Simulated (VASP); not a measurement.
MgO: single point with LDA

The system is MgO.

```
CELL_PARAMETERS angstrom
2.85251 0.00000 0.00000
0.00000 2.85251 0.00000
0.00000 0.00000 4.31442
ATOMIC_POSITIONS crystal
Mg 0.00000 0.00000 0.00000
Mg 0.50000 0.50000 0.50000
O 0.50000 0.50000 0.00000
O 0.00000 0.00000 0.50000
```

```
Program                : VASP 6.6.1
Task                   : single point
Functional             : LDA
Potentials or basis    : VASP PAW LDA potentials, release 64 (Mg, O)
Cutoff                 : 600 eV
k mesh                 : 8 × 8 × 6
Occupations            : gaussian, width 0.02 eV
Spin                   : no spin polarisation
Dipole correction      : no
Further INCAR settings : ALGO = Normal; EDIFF = 1e-06; NBANDS = 16
```

```
Pressure               : 4.1 GPa
Band gap on the k mesh : 5.18 eV
```

Stress tensor (GPa, compression positive):
```
 9.55  0.00  0.00
 0.00  9.55  0.00
 0.00  0.00 -6.68
```

Levels at points of the mesh, in eV from the valence-band top:
| k point | band 5 | band 6 | band 7 | band 8 | band 9 | band 10 | band 11 | band 12 |
| --- | --- | --- | --- | --- | --- | --- | --- | --- |
| (0.00, 0.00, 0.00) | -1.32 | -0.11 | -0.11 | 0.00 | 5.18 | 9.37 | 10.51 | 12.89 |
| (0.50, 0.00, 0.00) | -2.26 | -2.26 | -0.73 | -0.73 | 9.91 | 9.91 | 11.51 | 11.51 |
| (0.50, 0.50, 0.00) | -1.84 | -1.84 | -1.41 | -1.41 | 8.69 | 8.69 | 10.30 | 10.30 |
| (0.00, 0.00, 0.50) | -0.77 | -0.77 | -0.77 | -0.77 | 8.54 | 8.54 | 11.28 | 11.28 |
| (0.50, 0.00, 0.50) | -0.91 | -0.91 | -0.73 | -0.73 | 8.03 | 8.03 | 12.99 | 12.99 |
| (0.50, 0.50, 0.50) | -3.33 | -3.33 | -1.76 | -1.76 | 11.70 | 11.70 | 11.70 | 11.70 |

It took 20 s on 1 thread of Intel(R) Xeon(R) Platinum 8259CL CPU @ 2.50GHz (Skylake/Cascade Lake), with other jobs on the host, peak memory 0.16 GiB.

Caveat: the stress differs along the axes, from -7 to 10 GPa.
